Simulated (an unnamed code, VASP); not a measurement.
# ZrRh3: VASP beside the unnamed code

```
Zr Rh
1.0
     3.87615    0.00000    0.00000
     0.00000    3.87615    0.00000
     0.00000    0.00000    3.87615
Zr Rh
1 3
Direct
  0.00000 0.00000 0.00000
  0.00000 0.50000 0.50000
  0.50000 0.00000 0.50000
  0.50000 0.50000 0.00000
```

Alike in both runs: functional LDA; k mesh 12 × 12 × 12; occupations gaussian, width 0.1 eV; no spin polarisation.

The unnamed code relaxed the structure, and its values are those at the end. VASP's run is a single point on that final structure, the one shown.

```csv
,VASP,unnamed code
version,VASP 6.6.1,unnamed code
potentials or method,"VASP PAW LDA potentials, release 64 (Zr_sv, Rh_pv)","scalar-relativistic, plane waves, PAW"
plane-wave cutoff (eV),520,420
valence electrons in the cell,57,63
```

The unnamed code gave:

```
gap on the k mesh at the Fermi level (eV) : none
pressure (GPa)                            : 0.0
```

Question: Which values does VASP return?

Answer: gap on the k mesh at the Fermi level (eV): none; pressure (GPa): 0.7.

LDA's correlation is that of Perdew and Zunger in VASP and of Perdew and Wang (1992) in the unnamed code. A gap of «none» marks a metal or a gap that the smearing closes. VASP's potentials hold 57 valence electrons a cell and the unnamed code's 63, so a difference there can come from the potentials and not from the codes.

Cost of the runs:

|  | VASP | unnamed code |
| --- | --- | --- |
| wall time | not given | 29 s |
| run on | 1 core | 1 thread |
| processor | Intel Xeon 6975P-C (Granite Rapids) | Arm Neoverse V2 |
| launch command | `mpirun -np 1 vasp_std > vasp.out` | `dft run input.yaml --threads 1 --pin off --max-ram 3072MiB --backend cpu --events-out ev --progress --plain --runs-dir out` |

Each time is that of a single run on a shared host, so it is rough. The unnamed code's time covers its whole relaxation, of 4 steps. The unnamed code was a development build.
